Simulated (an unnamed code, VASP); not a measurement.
**Two plane-wave programs on Ga**

POSCAR

```
Ga
1.0
    1.4500000000     -4.0650000000      0.0000000000
    1.4500000000      4.0650000000      0.0000000000
    0.0000000000      0.0000000000      3.1700000000
Ga
2
Direct
    0.1330000000      0.8670000000      0.7500000000
    0.8670000000      0.1330000000      0.2500000000
```

INCAR.step1

```
SYSTEM = Ga
PREC     = Accurate       ! precision mode
ENCUT    = 520            ! plane-wave cutoff, eV
EDIFF    = 1E-5           ! SCF threshold, eV
ISMEAR   = -1             ! smearing method
SIGMA    = 0.05           ! smearing width, eV
LREAL    = .FALSE.        ! projectors in reciprocal space
LASPH    = .TRUE.         ! aspherical terms in the spheres
NELM     = 100            ! most SCF steps
ALGO     = Normal         ! electronic algorithm
ISIF     = 2              ! what is computed and relaxed
LWAVE    = .TRUE.         ! write WAVECAR
LCHARG   = .FALSE.        ! write CHGCAR
NBANDS   = 20             ! bands
GGA      = PE             ! functional
```

File INCAR.step2:

```
SYSTEM = Ga
PREC     = Accurate       ! precision mode
ENCUT    = 520            ! plane-wave cutoff, eV
EDIFF    = 1E-7           ! SCF threshold, eV
ISMEAR   = -1             ! smearing method
SIGMA    = 0.05           ! smearing width, eV
LREAL    = .FALSE.        ! projectors in reciprocal space
LASPH    = .TRUE.         ! aspherical terms in the spheres
NELM     = 100            ! most SCF steps
ALGO     = Normal         ! electronic algorithm
ISIF     = 2              ! what is computed and relaxed
LWAVE    = .FALSE.        ! write WAVECAR
LCHARG   = .FALSE.        ! write CHGCAR
GGA      = PE             ! functional
LHFCALC  = .TRUE.         ! exact exchange
AEXX     = 1.0            ! exact-exchange fraction
ALDAC    = 0.0          
AGGAC    = 0.0          
PRECFOCK = Normal       
NBANDS   = 20             ! bands
ISTART   = 1
```

KPOINTS

```
Automatic mesh
0
G
  5 5 4
  0 0 0
```

File input:

```
crystal:
  lattice:
    - [1.45, -4.065, 0.0]
    - [1.45, 4.065, 0.0]
    - [0.0, 0.0, 3.17]
  atoms:
    - { symbol: Ga, position: [0.133, 0.867, 0.75] }
    - { symbol: Ga, position: [0.867, 0.133, 0.25] }
hamiltonian:
  xc: hf
  pseudopotentials: { kind: paw }
kpoints:
  mp_grid: { grid: [5, 5, 4] }
scf:
  occupations: { method: fermi_dirac, width: 0.05 }
output:
  forces: true
  stress: true
  eigenvalues: true
  write_density: true
  write_potential: true
  elf: true
  volumetric_format: npy
```

Alike in both runs: task single point; functional HF; k mesh 5 × 5 × 4; occupations fermi-dirac, width 0.05 eV; no spin polarisation.

```csv
,VASP,unnamed code
version,VASP 6.6.1,unnamed code
potentials or method,"VASP PAW PBE potentials, release 64 (Ga_d)",unnamed-code PAW
plane-wave cutoff (eV),520,420
valence electrons in the cell,26,26
```

The unnamed code gave:

- gap on the k mesh at the Fermi level (eV): none
- pressure (GPa): 6.2
- traceless stress, the component that is largest in VASP (GPa): 7.97
- rms of the force components (eV/Å): 0.303

Task: Which values does VASP return?

Result: gap on the k mesh at the Fermi level (eV): none; pressure (GPa): 6.1; traceless stress, the component that is largest in VASP (GPa): 8.53; rms of the force components (eV/Å): 0.303.

VASP's potentials were made for PBE, not for HF. Atom by atom the forces differ by 0.000 eV/Å (rms over components). A gap of «none» marks a metal or a gap that the smearing closes. The functional is the same, so the differences come from potentials, cutoffs and numerics.

The k mesh is coarse, so the values compare programs but aren't converged.

Cost of the runs:

|  | VASP | unnamed code |
| --- | --- | --- |
| wall time | not given | 32 s |
| run on | 1 core | 2 threads |
| processor | Intel Xeon Platinum 8259CL (Skylake/Cascade Lake) | AMD EPYC 7R13 (Zen 3) |
| GPUs | none | 1 NVIDIA H100 GPU |
| launch command | `mpirun -np 1 vasp_std > vasp.out` | not recorded |

Each time is that of a single run on a shared host, so it is rough. A time includes anything else that the run computed. The unnamed code was a development build. These times show the scale of the cost.
